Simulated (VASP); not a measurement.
# ZrTiN (P4/nmm) in VASP: a series of runs, part 2 of 2

VASP 6.6.1. Earlier steps stand in the parts before.

**4. Single point, PBE, collinear spin, ferromagnetic start**

Input file INCAR:

```
SYSTEM = ZrTiN
ALGO = Normal ; EDIFF = 1E-7
ENCUT = 520 ; GGA = PE
ISIF = 2 ; ISMEAR = 0
ISPIN = 2 ; LASPH = .True.
LCHARG = .False. ; LMAXMIX = 4
LORBIT = 11 ; LREAL = .False.
LWAVE = .False. ; MAGMOM = 0 0 1 1 0 0
NBANDS = 42 ; NELM = 150
PREC = Accurate ; SIGMA = 0.1
```

Input file KPOINTS:

```
k-points
0
Gamma
  6 6 4
  0 0 0
```

Input file POSCAR:

```
ZrTiN
1.0
    3.2535835920      0.0000000000      0.0000000000
    0.0000000000      3.2535835920      0.0000000000
    0.0000000000      0.0000000000      8.0371374334
Zr Ti N
2 2 2
Direct
    0.0000000000      0.5000000000      0.6361445945
    0.5000000000      0.0000000000      0.3638554055
    0.0000000000      0.5000000000      0.0981924690
    0.5000000000      0.0000000000      0.9018075310
    0.0000000000      0.5000000000      0.3540316377
    0.5000000000      0.0000000000      0.6459683623
```

Potentials or basis: VASP PAW PBE potentials, release 64 (Zr_sv, Ti_sv, N).

Run with:

```bash
> cat potpaw_PBE.64/Zr_sv/POTCAR potpaw_PBE.64/Ti_sv/POTCAR potpaw_PBE.64/N/POTCAR > POTCAR
> mpirun -np 1 vasp_std > vasp.out
```

OUTCAR:

```text
SYSTEM = ZrTiN
   EDIFF = 1E-7
   ENCUT = 520
   GGA = PE
   ISIF = 2
   ISMEAR = 0
   ISPIN = 2
   LASPH = .True.
   LORBIT = 11
   LREAL = .False.
   NELM = 150
   PREC = Accurate

 ion  position               nearest neighbor table
   1  0.000  0.500  0.636-   5 2.27   6 2.30   6 2.30   6 2.30   6 2.30   4 3.14   4 3.14   4 3.14
                             4 3.14   2 3.18   2 3.18   2 3.18   2 3.18
   2  0.500  0.000  0.364-   6 2.27   5 2.30   5 2.30   5 2.30   5 2.30   3 3.14   3 3.14   3 3.14
                             3 3.14   1 3.18   1 3.18   1 3.18   1 3.18
   3  0.000  0.500  0.098-   5 2.06   4 2.79   4 2.79   4 2.79   4 2.79   2 3.14   2 3.14   2 3.14
                             2 3.14
   4  0.500  0.000  0.902-   6 2.06   3 2.79   3 2.79   3 2.79   3 2.79   1 3.14   1 3.14   1 3.14
                             1 3.14
   5  0.000  0.500  0.354-   3 2.06   1 2.27   2 2.30   2 2.30   2 2.30   2 2.30
[... 2363 lines left out ...]
      0.00000      1.62679      0.78919        -0.000000     -0.000000     -0.036023
      1.62679      0.00000      7.24795         0.000000     -0.000000      0.036023
      0.00000      1.62679      2.84540        -0.000000     -0.000000      0.017475
      1.62679      0.00000      5.19174        -0.000000     -0.000000     -0.017475
 -----------------------------------------------------------------------------------
    total drift:                                0.000000      0.000000      0.000000

  FREE ENERGIE OF THE ION-ELECTRON SYSTEM (eV)
  ---------------------------------------------------
  free  energy   TOTEN  =       -56.7580679185 eV

  energy  without entropy=      -56.7336708788  energy(sigma->0) =      -56.74586940

 total charge

# of ion       s       p       d       tot
------------------------------------------
    1        2.165   6.025   1.653   9.843
    2        2.165   6.025   1.653   9.843
    3        2.225   6.158   1.860  10.243
    4        2.225   6.158   1.860  10.243
    5        1.249   2.470   0.000   3.719
    6        1.249   2.470   0.000   3.719
--------------------------------------------------
tot         11.279  29.306   7.026  47.611

 magnetization (x)

# of ion       s       p       d       tot
------------------------------------------
    1        0.000   0.000   0.000   0.000
    2        0.000   0.000   0.000   0.000
    3        0.000   0.000   0.000   0.000
    4        0.000   0.000   0.000   0.000
    5       -0.000  -0.000   0.000  -0.000
    6       -0.000  -0.000   0.000  -0.000
--------------------------------------------------
tot          0.000  -0.000   0.000   0.000
```

Run time: 89 s. Hardware: 1 thread of Intel Xeon 6975P-C (Granite Rapids), shared host; peak memory 0.31 GiB.

What came out:

* Free energy: -56.7581 eV
* Pressure: 0.2 GPa
* Largest force: 0.036 eV/Å
* Band gap on the k mesh: zero (filled and empty bands overlap)
* Net moment: 0.00 μB per cell
* Valence electrons inside the program's atomic spheres: Zr 9.84; Ti 10.24; N 3.72

Forces on the atoms (eV/Å):
```
Zr   0.000  0.000  0.009
Zr   0.000  0.000 -0.009
Ti   0.000  0.000 -0.036
Ti   0.000  0.000  0.036
N    0.000  0.000  0.017
N    0.000  0.000 -0.017
```

Levels at points of the mesh, in eV from the Fermi level:
Spin up:
| k point | band 25 | band 26 | band 27 | band 28 | band 29 | band 30 | band 31 | band 32 | band 33 | band 34 |
| --- | --- | --- | --- | --- | --- | --- | --- | --- | --- | --- |
| (0.00, 0.00, 0.00) | -2.97 | -2.79 | -2.11 | -1.08 | -0.92 | 0.38 | 0.38 | 1.41 | 1.72 | 2.06 |
| (0.50, 0.00, 0.00) | -1.57 | -1.57 | -0.50 | -0.50 | 0.50 | 0.50 | 1.02 | 1.02 | 2.23 | 2.23 |
| (0.50, 0.50, 0.00) | -2.25 | -2.25 | -1.44 | -1.44 | 0.00 | 0.00 | 0.98 | 0.98 | 3.02 | 3.02 |
| (0.00, 0.00, 0.50) | -2.85 | -2.69 | -2.28 | -1.72 | -0.15 | 0.48 | 0.48 | 1.39 | 1.39 | 1.45 |
| (0.50, 0.00, 0.50) | -1.54 | -1.54 | -0.43 | -0.43 | 0.34 | 0.34 | 1.59 | 1.59 | 2.72 | 2.72 |
| (0.50, 0.50, 0.50) | -2.33 | -2.33 | -1.03 | -1.03 | -0.13 | -0.13 | 1.61 | 1.61 | 3.02 | 3.02 |
Spin down:
```csv
k point,band 26,band 27,band 28,band 29,band 30,band 31,band 32,band 33
"(0.00, 0.00, 0.00)",-2.79,-2.11,-1.08,-0.92,0.38,0.38,1.41,1.72
"(0.50, 0.00, 0.00)",-1.57,-0.50,-0.50,0.50,0.50,1.02,1.02,2.24
"(0.50, 0.50, 0.00)",-2.25,-1.44,-1.44,0.00,0.00,0.98,0.98,3.02
"(0.00, 0.00, 0.50)",-2.69,-2.28,-1.72,-0.15,0.48,0.48,1.39,1.39
"(0.50, 0.00, 0.50)",-1.54,-0.43,-0.43,0.34,0.34,1.59,1.59,2.72
"(0.50, 0.50, 0.50)",-2.33,-1.03,-1.03,-0.13,-0.13,1.61,1.61,3.02
```

**5. The runs side by side**

```csv
spin,cell,k mesh,gap on the mesh (eV),pressure (GPa),moment (μB),largest force (eV/Å)
off,"a = 3.252, b = 3.252, c = 8.053 Å, 6 atoms",12 × 12 × 6,none,0.1,-,0.02
"collinear, ferromagnetic start","a = 3.291, b = 3.291, c = 6.968 Å, 6 atoms",6 × 6 × 4,none,33.2,0.02,5.53
"collinear, ferromagnetic start","a = 3.254, b = 3.254, c = 8.037 Å, 6 atoms",6 × 6 × 4,none,0.2,0.00,0.04
```

Alike in all rows: task single point; level PBE; potentials or basis VASP PAW PBE potentials, release 64 (Zr_sv, Ti_sv, N); cutoff (eV) 520; smearing gaussian 0.1 eV.

Caveats: forces of over 1 eV/Å act on the atoms, so gaps and moduli don't describe the material at rest (some runs).

Absolute energies hang on the potentials; compare differences alone.
